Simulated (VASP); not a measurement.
Write the native input for VASP 6.6.1 that does the following.

```
Task                   : single point
Functional             : PBE
Potentials or basis    : VASP PAW PBE potentials, release 64 (Pd, Cm)
Cutoff                 : 520 eV
k mesh                 : 5 × 5 × 5, shifted
Occupations            : fermi-dirac, width 0.1 eV
Spin                   : collinear spin
Starting moments       : [1.0, -1.0, 1.0, -0.09] μB
Hubbard terms          : Cm f U = 6.0 eV
Dipole correction      : no
Further INCAR settings : ALGO = Normal; EDIFF = 1e-06; NBANDS = 36
```

The structure of CmPd3 lies in POSCAR:

```
CmPd3
1.0
    4.1168909600      0.0000000000      0.0000000000
    0.0000000000      4.1168909600      0.0000000000
    0.0000000000      0.0000000000      4.1168909600
Pd Cm
3 1
Direct
    0.0000000000      0.5000000000      0.5000000000
    0.5000000000      0.0000000000      0.5000000000
    0.5000000000      0.5000000000      0.0000000000
    0.0000000000      0.0000000000      0.0000000000
```

One way to write it, as run:

INCAR

```
SYSTEM = CmPd3
PREC = Accurate
ENCUT = 520
EDIFF = 1E-6
ISMEAR = -1
SIGMA = 0.1
LREAL = .False.
LASPH = .True.
NELM = 150
ALGO = Normal
ISIF = 2
LWAVE = .False.
LCHARG = .False.
ISPIN = 2
MAGMOM = 1 -1 1 -0.09
LORBIT = 11
LMAXMIX = 6
LDAU = .True.
LDAUTYPE = 2
LDAUL = -1 3
LDAUU = 0 6
LDAUJ = 0 0
LDAUPRINT = 1
GGA = PE
NBANDS = 36
```

KPOINTS

```
Automatic mesh
0
Gamma
  5 5 5
  0.5 0.5 0.5
```

Potentials or basis: VASP PAW PBE potentials, release 64 (Pd, Cm).

Launch:

```console
$ cat potpaw_PBE.64/Pd/POTCAR potpaw_PBE.64/Cm/POTCAR > POTCAR
$ mpirun -np 1 vasp_std > vasp.out
```

Results of the run:

```
Pressure                                              : 5.6 GPa
Net moment                                            : 1.06 μB per cell
Site moments                                          : Pd +0.01, +0.02 (each value once); Cm +0.99 μB
Valence electrons inside the program's atomic spheres : Pd 9.48; Cm 16.46
```

Caveat: the magnetic or orbital state may not be the lowest; the cell stands under pressure; the U is typed as a test and isn't derived for this compound.

Run time: 4.8 min on 1 thread of Intel(R) Xeon(R) Platinum 8488C (Sapphire Rapids), with other jobs on the host, peak memory 0.26 GiB.
